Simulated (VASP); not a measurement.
# BP (R-3m) in VASP: further runs

The runs below take BP through relaxation of cell and atoms, with PBE.

Program: VASP 6.6.1. These are calculated values, not measurements. Logs are shortened: lines on timing, memory, paths and dates and some standing lists are left out, and cuts for length are marked.

### 1 The cell of the first run

It takes space group R-3m (No. 166, trigonal). Conventional cell: a = 3.215 Å, b = 3.215 Å, c = 26.220 Å, α = 90.00°, β = 90.00°, γ = 120.00°. Within 2.5 Å of B (site symmetry 3m) lie 3 P at 1.86 Å. P (site symmetry 3m) has 3 B at 1.86 Å within 2.5 Å.

### 2 Relaxation of cell and atoms, PBE (atoms taken out)

Contents of INCAR:

```
ALGO = Normal
EDIFF = 1E-6
EDIFFG = -0.01
ENCUT = 600
GGA = PE
IBRION = 2
ISIF = 3
ISMEAR = 0
LASPH = T
LCHARG = F
LREAL = F
LWAVE = F
NELM = 60
NSW = 100
PREC = Accurate
SIGMA = 0.02
```

Contents of KPOINTS:

```
k-points
0
Gamma
  12 12 12
```

Contents of POSCAR:

```
BP
1.0
    1.6076432008      0.9281732347      8.7399605541
   -1.6076432008      0.9281732347      8.7399605541
    0.0000000000     -1.8563464694      8.7399605541
B P
2 2
Direct
    0.9182239700      0.9182239700      0.9182239700
    0.0817760300      0.0817760300      0.0817760300
    0.2516040058      0.2516040058      0.2516040058
    0.7483959942      0.7483959942      0.7483959942
```

Potentials or basis: VASP PAW PBE potentials, release 64 (B, P).

On the command line:

```
$ cat potpaw_PBE.64/B/POTCAR potpaw_PBE.64/P/POTCAR > POTCAR
$ mpirun -np 1 vasp_std > vasp.out
```

OUTCAR:

```text
EDIFF = 1E-6
   EDIFFG = -0.01
   ENCUT = 600
   GGA = PE
   IBRION = 2
   ISIF = 3
   ISMEAR = 0
   LASPH = T
   LREAL = F
   NELM = 60
   NSW = 100
   PREC = Accurate

 ion  position               nearest neighbor table
   1  0.918  0.918  0.918-   3 1.86   3 1.86   3 1.86
   2  0.082  0.082  0.082-   4 1.86   4 1.86   4 1.86
   3  0.252  0.252  0.252-   1 1.86   1 1.86   1 1.86
   4  0.748  0.748  0.748-   2 1.86   2 1.86   2 1.86

  LATTYP: Found a trigonal (rhomboedric) cell.
 ALAT       =     8.9349276831
 COS(alpha) =     0.9352518673

  Lattice vectors:

 A1 = (   1.6076432008,   0.9281732347,   8.7399605541)
 A2 = (  -1.6076432008,   0.9281732347,   8.7399605541)
 A3 = (   0.0000000000,  -1.8563464694,   8.7399605541)

Analysis of symmetry for initial positions (statically):
=====================================================================
 Subroutine PRICEL returns:
 Original cell was already a primitive cell.

 Routine SETGRP: Setting up the symmetry group for a
 trigonal (rhombohedral) supercell.

 Subroutine GETGRP returns: Found 12 space group operations
 (whereof 12 operations were pure point group operations)
 out of a pool of 12 trial point group operations.

The static configuration has the point symmetry D_3d.

Analysis of symmetry for dynamics (positions and initial velocities):
=====================================================================
 Subroutine PRICEL returns:
 Original cell was already a primitive cell.

 Routine SETGRP: Setting up the symmetry group for a
 trigonal (rhombohedral) supercell.

 Subroutine GETGRP returns: Found 12 space group operations
 (whereof 12 operations were pure point group operations)
 out of a pool of 12 trial point group operations.

The dynamic configuration has the point symmetry D_3d.

 Subroutine INISYM returns: Found 12 space group operations
 (whereof 12 operations are pure point group operations),
 and found     1 'primitive' translations

----------------------------------------------------------------------------------------

                                     Primitive cell

  volume of cell :      78.2491

  direct lattice vectors                    reciprocal lattice vectors
     1.607643201  0.928173235  8.739960554     0.311014285  0.179564181  0.038138997
    -1.607643201  0.928173235  8.739960554    -0.311014285  0.179564181  0.038138997
     0.000000000 -1.856346469  8.739960554     0.000000000 -0.359128362  0.038138997

  length of vectors
     8.934927683  8.934927683  8.934927683     0.361147842  0.361147842  0.361147842

  position of ions in fractional coordinates (direct lattice)
     0.918223970  0.918223970  0.918223970
     0.081776030  0.081776030  0.081776030
     0.251604006  0.251604006  0.251604006
     0.748395994  0.748395994  0.748395994

  ion indices of the primitive-cell ions
   primitive index   ion index
                 1           1
                 2           2
                 3           3
                 4           4

----------------------------------------------------------------------------------------

 KPOINTS: k-points

Automatic generation of k-mesh.
 Grid dimensions read from file:
 generate k-points for:   12   12   12

 Generating k-lattice:

  Cartesian coordinates                     Fractional coordinates (reciprocal lattice)
     0.025917857  0.014963682  0.003178250     0.083333333  0.000000000  0.000000000
    -0.025917857  0.014963682  0.003178250     0.000000000  0.083333333  0.000000000
     0.000000000 -0.029927363  0.003178250     0.000000000  0.000000000  0.083333333

  Length of vectors
     0.030095653  0.030095653  0.030095653

  Shift w.r.t. Gamma in fractional coordinates (k-lattice)
     0.000000000  0.000000000  0.000000000

 Subroutine IBZKPT returns following result:
 ===========================================

 Found    189 irreducible k-points:

 Following reciprocal coordinates:
            Coordinates               Weight
  0.000000  0.000000  0.000000      1.000000
  0.083333  0.000000 -0.000000      6.000000
  0.166667  0.000000 -0.000000      6.000000
  0.250000  0.000000  0.000000      6.000000
  0.333333  0.000000 -0.000000      6.000000
  0.416667  0.000000  0.000000      6.000000
[... 16 lines left out ...]
  0.500000  0.166667 -0.000000     12.000000
 -0.416667  0.166667  0.000000     12.000000
 [... further k-points ...]
   k-points           NKPTS =    189   k-points in BZ     NKDIM =    189   number of bands    NBANDS=     12
   number of dos      NEDOS =    301   number of ions     NIONS =      4
   total plane-waves  NPLWV = 373248
   dimension x,y,z NGX =    72 NGY =   72 NGZ =   72
   dimension x,y,z NGXF=   144 NGYF=  144 NGZF=  144
   ions per type =               2   2
   NGX,Y,Z   is equivalent  to a cutoff of  13.40, 13.40, 13.40 a.u.
   NGXF,Y,Z  is equivalent  to a cutoff of  26.79, 26.79, 26.79 a.u.
 SYSTEM =  unknown system
   PREC   = accura    normal or accurate (medium, high low for compatibility)
   ISTART =      0    job   : 0-new  1-cont  2-samecut
   ICHARG =      2    charge: 1-file 2-atom 10-const
   ISPIN  =      1    spin polarized calculation?
   LNONCOLLINEAR =      F non collinear calculations
   LSORBIT =      F    spin-orbit coupling
   LASPH  =      T    aspherical Exc in radial PAW
   ENCUT  =  600.0 eV  44.10 Ry    6.64 a.u.  17.85 17.85 17.85*2*pi/ulx,y,z
   NELM   =     60;   NELMIN=  2; NELMDL= -5     # of ELM steps
   EDIFF  = 0.1E-05   stopping-criterion for ELM
   LREAL  =      F    real-space projection
   EDIFFG = -.1E-01   stopping-criterion for IOM
   NSW    =    100    number of steps for IOM
   IBRION =      2    ionic relax: 0-MD 1-quasi-New 2-CG
   NFREE  =      1    steps in history (QN), initial steepest desc. (CG)
   ISIF   =      3    stress and relaxation
   ISYM   =      2    0-nonsym 1-usesym 2-fastsym
   POTIM  = 0.5000    time-step for ionic-motion
   TEBEG  =    0.0;   TEEND  =   0.0 temperature during run
   PSTRESS=    0.0 pullay stress
   NELECT =      16.0000    total number of electrons
   NUPDOWN=      -1.0000    fix difference up-down
   EMIN   =  10.00;   EMAX   =-10.00  energy-range for DOS
   EFERMI =   0.00;   METHOD = LEGACY
   ISMEAR =     0;   SIGMA  =   0.02  broadening in eV -4-tet -1-fermi 0-gaus
   EFERMI_NEDOS =   21; number of points for ismear=-14 and -15
   IALGO  =     38    algorithm
   IMIX   =      4    mixing-type and parameters
     AMIX     =   0.40;   BMIX     =  1.00
     AMIX_MAG =   1.60;   BMIX_MAG =  1.00
  volume/ion in A,a.u.               =      19.56       132.01
  Fermi-wavevector in a.u.,A,eV,Ry     =   0.964469  1.822582 12.656150  0.930201
  Thomas-Fermi vector in A             =   2.094103
   LORBIT       =      0    0 simple, 1 ext, 2 COOP (PROOUT), +10 PAW based schemes
   GGA     = PE    functional components
   LHFCALC =     F    Hartree Fock is set to
   AEXX    =    0.0000 exact exchange contribution
   IVDW    =     0    specifies the selected vdW correction
   LEPSILON=     F    determine dielectric tensor
   LRPA    =     F    only Hartree local field effects (RPA)
 conjugate gradient relaxation of ions
 non-spin polarized calculation
 Gauss-broadening in eV      SIGMA  =   0.02
  energy-cutoff  :      600.00
  volume of cell :       78.25
 maximum number of plane-waves:      2645
   NGX = 35   NGY = 35   NGZ = 35

--------------------------------------- Ionic step        1  -------------------------------------------

 number of electron      16.0000000 magnetization

 Free energy of the ion-electron system (eV)
  ---------------------------------------------------
  ext. energy  EPLUGINS =         0.00000000
  ---------------------------------------------------
  free energy    TOTEN  =       -24.34946939 eV

  energy without entropy =      -24.34946939  energy(sigma->0) =      -24.34946939

------------------------ aborting loop because EDIFF is reached ----------------------------------------

  FORCE on cell =-STRESS in cart. coord.  units (eV):
  Direction    XX          YY          ZZ          XY          YZ          ZX
  --------------------------------------------------------------------------------------
  -------------------------------------------------------------------------------------
  Total       -0.1864789     -0.1864789      0.0948523      0.0000000     -0.0000000     -0.0000000
  in kB       -3.8182181     -3.8182181      1.9421335      0.0000000     -0.0000000     -0.0000000
  external PRESSURE =      -1.8981009 kB  Pullay stress =       0.0000000 kB
[... 95 lines left out ...]
  FREE ENERGIE OF THE ION-ELECTRON SYSTEM (eV)
  ---------------------------------------------------
  free  energy   TOTEN  =       -24.3496871683 eV

  energy  without entropy=      -24.3496871683  energy(sigma->0) =      -24.34968717

[... ionic steps 4 to 8 ...]

--------------------------------------- Ionic step        9  -------------------------------------------

 number of electron      16.0000000 magnetization

------------------------ aborting loop because EDIFF is reached ----------------------------------------
[... 71 lines left out ...]
--------------------------------------- Ionic step       11  -------------------------------------------

 number of electron      16.0000000 magnetization

 Free energy of the ion-electron system (eV)
  ---------------------------------------------------
  ext. energy  EPLUGINS =         0.00000000
  ---------------------------------------------------
  free energy    TOTEN  =       -24.35236425 eV

  energy without entropy =      -24.35236425  energy(sigma->0) =      -24.35236425

 E-fermi :   1.9261     XC(G=0):  -7.8413

 val. band max:        1.8177076443   @ k =  -0.3333   0.3333   0.0000
 cond. band min:       2.6069441022   @ k =  -0.1667   0.5000   0.1667
 fundamental gap:      0.7892364579
 Fermi energy:         1.9260701667

 k-point     1 :       0.0000    0.0000    0.0000
  band No.  band energies     occupation
      1     -11.8677      2.00000
      2     -11.8087      2.00000
      3      -2.6513      2.00000
      4      -1.9240      2.00000
      5       0.1948      2.00000
      6       0.1948      2.00000
      7       0.1949      2.00000
      8       0.1949      2.00000
      9       5.1312      0.00000
     10       6.5062      0.00000
     11       6.5067      0.00000
     12       6.5120      0.00000
[... 331 lines left out ...]
 k-point    24 :      -0.4167    0.1667    0.0000
  band No.  band energies     occupation
      1      -8.8071      2.00000
      2      -8.8020      2.00000
      3      -6.2755      2.00000
      4      -6.2654      2.00000
      5      -3.1510      2.00000
      6      -3.1433      2.00000
      7       0.9859      2.00000
      8       1.2303      2.00000
      9       3.1351      0.00000
     10       3.3602      0.00000
     11       6.6518      0.00000
     12       6.7064      0.00000

 [... further k-points ...]

------------------------ aborting loop because EDIFF is reached ----------------------------------------

  FORCE on cell =-STRESS in cart. coord.  units (eV):
  Direction    XX          YY          ZZ          XY          YZ          ZX
  --------------------------------------------------------------------------------------
  -------------------------------------------------------------------------------------
  Total        0.0385039      0.0385039      0.0079186      0.0000000      0.0000000      0.0000000
  in kB        0.7488535      0.7488535      0.1540065      0.0000000      0.0000000      0.0000000
  external PRESSURE =       0.5505712 kB  Pullay stress =       0.0000000 kB
[... 19 lines left out ...]
  FREE ENERGIE OF THE ION-ELECTRON SYSTEM (eV)
  ---------------------------------------------------
  free  energy   TOTEN  =       -24.3523642539 eV

  energy  without entropy=      -24.3523642539  energy(sigma->0) =      -24.35236425

 reached required accuracy - stopping structural energy minimisation
```

It took 83 min on 1 thread of AMD EPYC 9R45 (Zen 5), shared host; peak memory 0.9 GiB.

What came out:

```
Free energy                           : -24.3524 eV
Relaxed volume                        : 20.59 Å³/atom
Relaxed cell                          : a = 9.405 Å, b = 9.405 Å, c = 9.405 Å, α = 19.66°, β = 19.66°, γ = 19.66°
Space group after relaxing (to 0.1 Å) : R-3m (No. 166)
Energy gained by relaxing             : 0.7 meV/atom
Ionic steps                           : 11
Pressure after relaxing               : 0.1 GPa
Largest force after relaxing          : 0.007 eV/Å
Band gap on the k mesh                : 0.79 eV
```

Forces in eV/Å, atoms in the order of the input:
```
B    0.000  0.000  0.007
B    0.000  0.000 -0.007
P    0.000  0.000 -0.001
P    0.000  0.000  0.001
```

The path:
```
step  energy change (eV)  largest force (eV/Å)  pressure (GPa)  volume (Å³)
   1              0.0000                0.0089           -0.19        78.25
   2              0.0001                0.0082            0.45        77.99
   3             -0.0002                0.0085            0.10        78.13
   4             -0.0003                0.0080            0.10        78.22
   5             -0.0006                0.0074            0.08        78.48
   6             -0.0012                0.0084            0.06        79.01
   7             -0.0020                0.0110            0.01        80.07
   8             -0.0028                0.0168           -0.09        82.19
   9             -0.0024                0.0102            0.43        82.26
  10             -0.0028                0.0149            0.05        82.21
  11             -0.0029                0.0067            0.06        82.38
```

Final structure:
```yaml
crystal:
  lattice:
    - [1.60595, 0.92719, 9.22075]
    - [-1.60595, 0.92719, 9.22075]
    - [0.00000, -1.85439, 9.22075]
  atoms:
    - { symbol: B, position: [0.91891, 0.91891, 0.91891] }
    - { symbol: B, position: [0.08109, 0.08109, 0.08109] }
    - { symbol: P, position: [0.25232, 0.25232, 0.25232] }
    - { symbol: P, position: [0.74768, 0.74768, 0.74768] }
```

Caveat: the cell differs from its parent crystal (atoms taken out); semilocal functionals underestimate gaps, and a narrow one can read as zero.

### 3 Relaxation of cell and atoms, PBE (atoms taken out)

Contents of INCAR:

```
SYSTEM = BP
PREC     = Accurate       ! precision mode
ENCUT    = 600            ! plane-wave cutoff, eV
EDIFF    = 1E-6           ! SCF threshold, eV
ISMEAR   = 0              ! smearing method
SIGMA    = 0.02           ! smearing width, eV
LREAL    = .False.        ! projectors in reciprocal space
LASPH    = .True.         ! aspherical terms in the spheres
NELM     = 100            ! most SCF steps
ALGO     = Normal         ! electronic algorithm
ISIF     = 3              ! what is computed and relaxed
LWAVE    = .False.        ! write WAVECAR
LCHARG   = .False.        ! write CHGCAR
GGA      = PE             ! functional
IBRION   = 2              ! ionic algorithm
NSW      = 100            ! ionic steps
EDIFFG   = -0.01          ! ionic threshold
```

Contents of KPOINTS:

```
Automatic mesh
0
Gamma
  12 12 12
  0 0 0
```

Contents of POSCAR:

```
BP
1.0
    1.6071133708      0.9278673372      9.3145115890
   -1.6071133708      0.9278673372      9.3145115890
    0.0000000000     -1.8557346745      9.3145115890
B P
2 2
Direct
    0.9213194734      0.9213194734      0.9213194734
    0.0786805266      0.0786805266      0.0786805266
    0.2546814921      0.2546814921      0.2546814921
    0.7453185079      0.7453185079      0.7453185079
```

Potentials or basis: VASP PAW PBE potentials, release 64 (B, P).

On the command line:

```
$ cat potpaw_PBE.64/B/POTCAR potpaw_PBE.64/P/POTCAR > POTCAR
$ mpirun -np 1 vasp_std > vasp.out
```

Wall time 35 min (1 thread of AMD EPYC 9R45 (Zen 5), shared host); peak memory 1.1 GiB.

The run converged. Its results:

- Free energy: -24.3538 eV
- Relaxed volume: 20.81 Å³/atom
- Relaxed cell: a = 9.497 Å, b = 9.497 Å, c = 9.497 Å, α = 19.47°, β = 19.47°, γ = 19.47°
- Space group after relaxing (to 0.1 Å): R-3m (No. 166)
- Energy gained by relaxing: 0.0 meV/atom
- Ionic steps: 3
- Pressure after relaxing: 0.0 GPa
- Band gap on the k mesh: 0.76 eV

Final structure:
```xyz
4
Lattice="1.6062 0.9273 9.3146 -1.6062 0.9273 9.3146 0.0000 -1.8547 9.3146" Properties=species:S:1:pos:R:3 pbc="T T T"
B     0.0000    0.0000   25.7451
B     0.0000    0.0000    2.1986
P     0.0000    0.0000    7.1168
P     0.0000    0.0000   20.8270
```

Levels at points of the mesh, in eV from the valence-band top:
| k point | band 5 | band 6 | band 7 | band 8 | band 9 | band 10 | band 11 | band 12 |
| --- | --- | --- | --- | --- | --- | --- | --- | --- |
| (0.00, 0.00, 0.00) | -1.63 | -1.63 | -1.63 | -1.63 | 3.31 | 4.68 | 4.68 | 4.69 |
| (0.50, 0.00, 0.00) | -3.62 | -3.61 | -1.17 | -0.93 | 1.36 | 1.67 | 2.84 | 2.89 |
| (0.50, 0.50, 0.00) | -3.62 | -3.60 | -1.09 | -1.00 | 1.43 | 1.55 | 2.82 | 2.91 |
| (0.50, 0.50, 0.50) | -1.63 | -1.63 | -1.62 | -1.62 | 4.52 | 4.61 | 4.67 | 4.68 |

Caveat: the cell differs from its parent crystal (atoms taken out); semilocal functionals underestimate gaps, and a narrow one can read as zero.
